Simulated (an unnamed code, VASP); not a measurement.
**Cs4H: VASP beside the unnamed code**

Contents of INCAR:

```
ALGO = Normal
EDIFF = 1E-6
EDIFFG = -0.04
ENCUT = 600
GGA = PE
IBRION = 2
ISIF = 3
ISMEAR = 0
LASPH = T
LCHARG = F
LREAL = F
LWAVE = F
NELM = 80
NSW = 90
PREC = Accurate
SIGMA = 0.1
```

The input KPOINTS:

```
k-points
0
Gamma
  4 4 4
```

Contents of POSCAR:

```
Cs4H
1.0
    0.0000000000      4.8069932800      4.8069932800
    4.8069932800      0.0000000000      4.8069932800
    4.8069932800      4.8069932800      0.0000000000
Cs H
4 1
Direct
    0.3748771100      0.3748771100      0.3748771100
    0.3748771100      0.3748771100      0.8753686800
    0.3748771100      0.8753686800      0.3748771100
    0.8753686800      0.3748771100      0.3748771100
    0.0000000000      0.0000000000      0.0000000000
```

Input for the unnamed code:

```yaml
crystal:
  lattice:
    - [0.0, 4.80699328, 4.80699328]
    - [4.80699328, 0.0, 4.80699328]
    - [4.80699328, 4.80699328, 0.0]
  atoms:
    - { symbol: Cs, position: [0.37487711, 0.37487711, 0.37487711] }
    - { symbol: Cs, position: [0.37487711, 0.37487711, 0.87536868] }
    - { symbol: Cs, position: [0.37487711, 0.87536868, 0.37487711] }
    - { symbol: Cs, position: [0.87536868, 0.37487711, 0.37487711] }
    - { symbol: H, position: [0.0, 0.0, 0.0] }
basis:
  ecutwfc: 420
kpoints:
  mp_grid: { grid: [4, 4, 4] }
hamiltonian:
  xc: pbe
scf:
  occupations: { method: gaussian, width: 0.1 }
  lower_state_search: "off"
output:
  forces: true
  stress: true
  eigenvalues: true
relax:
  adjacent_minimum: "off"
  f_tol: 0.04
  max_steps: 70
  cell: { stress_tol: 0.4 }
```

Alike in both runs: task relaxation of cell and atoms; functional PBE; k mesh 4 × 4 × 4; occupations gaussian, width 0.1 eV; no spin polarisation.

```csv
,VASP,unnamed code
version,VASP 6.6.1,unnamed code
potentials or method,"VASP PAW PBE potentials, release 64 (Cs_sv, H)","scalar-relativistic, plane waves, PAW"
plane-wave cutoff (eV),600,420
valence electrons in the cell,37,37
```

VASP gave:

```
gap on the k mesh at the Fermi level, each at its own relaxed structure (eV)  : none
relaxed volume (Å³/atom)                                                      : 129.42
relaxed length of the cell vector where the two differ most in proportion (Å) : 9.709
```

Estimate the unnamed code's values.

gap on the k mesh at the Fermi level, each at its own relaxed structure (eV): none; relaxed volume (Å³/atom): 106.58; relaxed length of the cell vector where the two differ most in proportion (Å): 9.100.

A gap of «none» marks a metal or a gap that the smearing closes. One of these differences is far larger than is usual between the two programs; its cause wasn't traced.

Spin-orbit coupling is off throughout. Noted on VASP's run: the volume moved by over 15 %.

Run times:

- unnamed code: 38 s of wall time on 1 thread of an AMD EPYC 7B13 (Zen 3), started by `dft run input.yaml --threads 1 --pin off --max-ram 2560MiB --backend cpu --events-out ev --progress --plain --runs-dir out`.

Each time is that of a single run on a shared host, so it is rough. The unnamed code's time covers its whole relaxation, of 10 steps. The unnamed code was a development build.
